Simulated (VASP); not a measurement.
# KHI (P4/nmm) in VASP: single point with LDA

Aim: the single point of KHI with LDA.

All numbers are computed with VASP 6.6.1; they aren't measurements. Logs are shortened: lines on timing, memory, paths and dates and some standing lists are left out, and cuts for length are marked.

### Step 1. The cell of the first run

It takes space group P4/nmm (No. 129, tetragonal). Conventional cell: a = 4.708 Å, b = 4.708 Å, c = 7.739 Å, α = 90.00°, β = 90.00°, γ = 90.00°. Within 4.8 Å of I (site symmetry 4mm) lie 4 H at 3.54 Å and 6 K at 3.57 to 4.02 Å and 8 I at 4.13 to 4.71 Å. K (site symmetry 4mm) has 4 H at 2.72 Å and 5 I at 3.57 to 3.72 Å within 3.8 Å. Within 3.6 Å of H (site symmetry -4m2) lie 4 K at 2.72 Å and 4 H at 3.33 Å and 4 I at 3.54 Å.

### Step 2. Single point, LDA

INCAR reads:

```
SYSTEM = KHI
ALGO = Normal
EDIFF = 1E-6
ENCUT = 500
GGA = CA
GGA_COMPAT = .False.
ISIF = 2
ISMEAR = 1
LASPH = .True.
LCHARG = .False.
LREAL = .False.
LWAVE = .False.
NBANDS = 26
NELM = 120
PREC = Accurate
SIGMA = 0.2898
```

KPOINTS reads:

```
k-points
0
Gamma
  4 4 3
  0 0 0
```

POSCAR reads:

```
KHI
1.0
    4.7083370000      0.0000000000      0.0000000000
    0.0000000000      4.7083370000      0.0000000000
    0.0000000000      0.0000000000      7.7394040000
I K H
2 2 2
Direct
    0.2500000000      0.2500000000      0.6578000000
    0.7500000000      0.7500000000      0.3422000000
    0.2500000000      0.2500000000      0.1767000000
    0.7500000000      0.7500000000      0.8233000000
    0.7500000000      0.2500000000      0.0000000000
    0.2500000000      0.7500000000      0.0000000000
```

Potentials or basis: VASP PAW LDA potentials, release 64 (I, K_sv, H).

On the command line:

```console
$ cat potpaw_LDA.64/I/POTCAR potpaw_LDA.64/K_sv/POTCAR potpaw_LDA.64/H/POTCAR > POTCAR
$ mpirun -np 1 vasp_std > vasp.out
```

OUTCAR:

```text
SYSTEM = KHI
   EDIFF = 1E-6
   ENCUT = 500
   GGA = CA
   ISIF = 2
   ISMEAR = 1
   LASPH = .True.
   LREAL = .False.
   NELM = 120
   PREC = Accurate

 ion  position               nearest neighbor table
   1  0.250  0.250  0.658-   4 3.57   4 3.57   4 3.57   4 3.57
   2  0.750  0.750  0.342-   3 3.57   3 3.57   3 3.57   3 3.57
   3  0.250  0.250  0.177-   2 3.57   2 3.57   2 3.57   2 3.57
   4  0.750  0.750  0.823-   1 3.57   1 3.57   1 3.57   1 3.57
   5  0.750  0.250  0.000-
   6  0.250  0.750  0.000-

  LATTYP: Found a simple tetragonal cell.
 ALAT       =     4.7083370000
 C/A-ratio  =     1.6437659411

  Lattice vectors:

 A1 = (   4.7083370000,   0.0000000000,   0.0000000000)
 A2 = (   0.0000000000,   4.7083370000,   0.0000000000)
 A3 = (   0.0000000000,   0.0000000000,   7.7394040000)

Analysis of symmetry for initial positions (statically):
=====================================================================
 Subroutine PRICEL returns:
 Original cell was already a primitive cell.

 Routine SETGRP: Setting up the symmetry group for a
 simple tetragonal supercell.

 Subroutine GETGRP returns: Found 16 space group operations
 (whereof  4 operations were pure point group operations)
 out of a pool of 16 trial point group operations.

The static configuration has the point symmetry C_2h.
 The point group associated with its full space group is D_4h.

Analysis of symmetry for dynamics (positions and initial velocities):
=====================================================================
 Subroutine PRICEL returns:
 Original cell was already a primitive cell.

 Routine SETGRP: Setting up the symmetry group for a
 simple tetragonal supercell.

 Subroutine GETGRP returns: Found 16 space group operations
 (whereof  4 operations were pure point group operations)
 out of a pool of 16 trial point group operations.

The dynamic configuration has the point symmetry C_2h.
 The point group associated with its full space group is D_4h.

 Subroutine INISYM returns: Found 16 space group operations
 (whereof  4 operations are pure point group operations),
 and found     1 'primitive' translations

----------------------------------------------------------------------------------------

                                     Primitive cell

  volume of cell :     171.5705

  direct lattice vectors                    reciprocal lattice vectors
[... 83 lines left out ...]
   LREAL  =      F    real-space projection
   EDIFFG = 0.1E-04   stopping-criterion for IOM
   NSW    =      0    number of steps for IOM
   IBRION =     -1    ionic relax: 0-MD 1-quasi-New 2-CG
   NFREE  =      0    steps in history (QN), initial steepest desc. (CG)
   ISIF   =      2    stress and relaxation
   ISYM   =      2    0-nonsym 1-usesym 2-fastsym
   POTIM  = 0.5000    time-step for ionic-motion
   TEBEG  =    0.0;   TEEND  =   0.0 temperature during run
   PSTRESS=    0.0 pullay stress
   NELECT =      34.0000    total number of electrons
   NUPDOWN=      -1.0000    fix difference up-down
   EMIN   =  10.00;   EMAX   =-10.00  energy-range for DOS
   EFERMI =   0.00;   METHOD = LEGACY
   ISMEAR =     1;   SIGMA  =   0.29  broadening in eV -4-tet -1-fermi 0-gaus
   EFERMI_NEDOS =   21; number of points for ismear=-14 and -15
   IALGO  =     38    algorithm
   IMIX   =      4    mixing-type and parameters
     AMIX     =   0.40;   BMIX     =  1.00
     AMIX_MAG =   1.60;   BMIX_MAG =  1.00
  volume/ion in A,a.u.               =      28.60       192.97
  Fermi-wavevector in a.u.,A,eV,Ry     =   0.954451  1.803651 12.394589  0.910977
  Thomas-Fermi vector in A             =   2.083199
   LORBIT       =      0    0 simple, 1 ext, 2 COOP (PROOUT), +10 PAW based schemes
   GGA     = CA    functional components
   LHFCALC =     F    Hartree Fock is set to
   AEXX    =    0.0000 exact exchange contribution
   IVDW    =     0    specifies the selected vdW correction
   LEPSILON=     F    determine dielectric tensor
   LRPA    =     F    only Hartree local field effects (RPA)
 non-spin polarized calculation
 Methfessel and Paxton  Order N= 1 SIGMA  =   0.29
  energy-cutoff  :      500.00
  volume of cell :      171.57
 maximum number of plane-waves:      4387
 NGX is ok and might be reduce to    36

 number of electron      33.9999995 magnetization

 Free energy of the ion-electron system (eV)
  ---------------------------------------------------
  ext. energy  EPLUGINS =         0.00000000
  ---------------------------------------------------
  free energy    TOTEN  =       -14.06089540 eV

  energy without entropy =      -13.98979848  energy(sigma->0) =      -14.03719643

 E-fermi :   0.0350     XC(G=0):  -8.2156

 val. band max:       -0.0108561818   @ k =   0.5000   0.2500   0.0000
 cond. band min:       0.0392529673   @ k =   0.2500   0.2500   0.3333
 fundamental gap:      0.0501091490
 Fermi energy:         0.0349524547

 k-point     1 :       0.0000    0.0000    0.0000
  band No.  band energies     occupation
      1     -28.1732      2.00000
      2     -28.1623      2.00000
      3     -12.0733      2.00000
      4     -11.9350      2.00000
      5     -11.9301      2.00000
      6     -11.9301      2.00000
[... 337 lines left out ...]
     25       8.7432      0.00000
     26       8.7464      0.00000

------------------------ aborting loop because EDIFF is reached ----------------------------------------

  FORCE on cell =-STRESS in cart. coord.  units (eV):
  Direction    XX          YY          ZZ          XY          YZ          ZX
  --------------------------------------------------------------------------------------
  -------------------------------------------------------------------------------------
  Total       -1.4344909     -1.4344909     -4.0368123      0.0000000      0.0000000      0.0000000
  in kB      -13.3957111    -13.3957111    -37.6969786      0.0000000      0.0000000      0.0000000
  external PRESSURE =     -21.4961336 kB  Pullay stress =       0.0000000 kB

 VOLUME and BASIS-vectors are now :
 -----------------------------------------------------------------------------
  energy-cutoff  :      500.00
  volume of cell :      171.57
      direct lattice vectors                 reciprocal lattice vectors
     4.708337000  0.000000000  0.000000000     0.212389215  0.000000000  0.000000000
     0.000000000  4.708337000  0.000000000     0.000000000  0.212389215  0.000000000
     0.000000000  0.000000000  7.739404000     0.000000000  0.000000000  0.129208916

 POSITION                                       TOTAL-FORCE (eV/Angst)
 -----------------------------------------------------------------------------------
      1.17708      1.17708      5.09098         0.000000     -0.000000      0.512128
      3.53125      3.53125      2.64842        -0.000000     -0.000000     -0.512128
      1.17708      1.17708      1.36755         0.000000      0.000000      0.105329
      3.53125      3.53125      6.37185         0.000000      0.000000     -0.105329
      3.53125      1.17708      0.00000        -0.000000     -0.000000      0.000000
      1.17708      3.53125      0.00000        -0.000000     -0.000000      0.000000
 -----------------------------------------------------------------------------------
    total drift:                                0.000000      0.000000      0.000000

  FREE ENERGIE OF THE ION-ELECTRON SYSTEM (eV)
  ---------------------------------------------------
  free  energy   TOTEN  =       -14.0608954007 eV

  energy  without entropy=      -13.9897984816  energy(sigma->0) =      -14.03719643
```

OSZICAR:

```text
N       E                     dE             d eps       ncg     rms          rms(c)
DAV:   1     0.209630698313E+03    0.20963E+03   -0.13767E+04   624   0.107E+03
DAV:   2     0.410887595912E+01   -0.20552E+03   -0.19954E+03   752   0.286E+02
DAV:   3    -0.140690547773E+02   -0.18178E+02   -0.17993E+02  1032   0.688E+01
DAV:   4    -0.147420509103E+02   -0.67300E+00   -0.67131E+00   928   0.129E+01
DAV:   5    -0.147637805817E+02   -0.21730E-01   -0.21727E-01   926   0.160E+00    0.731E+00
DAV:   6    -0.142033199921E+02    0.56046E+00   -0.12354E+00   852   0.550E+00    0.369E+00
DAV:   7    -0.140678067063E+02    0.13551E+00   -0.37581E-01   738   0.302E+00    0.272E+00
DAV:   8    -0.140619270233E+02    0.58797E-02   -0.10527E-01   804   0.138E+00    0.527E-01
DAV:   9    -0.140614227572E+02    0.50427E-03   -0.96211E-03   906   0.531E-01    0.214E-01
DAV:  10    -0.140608727580E+02    0.55000E-03   -0.21476E-03   786   0.215E-01    0.593E-02
DAV:  11    -0.140608935685E+02   -0.20810E-04   -0.21644E-04   844   0.650E-02    0.426E-02
DAV:  12    -0.140608949555E+02   -0.13870E-05   -0.27207E-05   850   0.307E-02    0.142E-02
DAV:  13    -0.140608954007E+02   -0.44516E-06   -0.34382E-06   768   0.113E-02
   1 F= -.14060895E+02 E0= -.14037196E+02  d E =-.710969E-01
```

It took 35 s on 1 thread of Intel Xeon 8481C, shared host; peak memory 0.23 GiB.

Results:

| Property | Result |
| --- | --- |
| Free energy | -14.0609 eV |
| Pressure | -2.1 GPa |
| Largest force | 0.512 eV/Å |
| Band gap on the k mesh | zero (bands 17 and 18 overlap by 0.72 eV) |

Forces on the atoms (eV/Å):
```
I    0.000  0.000  0.512
I    0.000  0.000 -0.512
K    0.000  0.000  0.105
K    0.000  0.000 -0.105
H    0.000  0.000  0.000
H    0.000  0.000  0.000
```

Caveat: spin-orbit coupling is left out, which moves the levels of the heavy elements.

The gap in the log of VASP goes by the Fermi energy; the results here count the filled bands.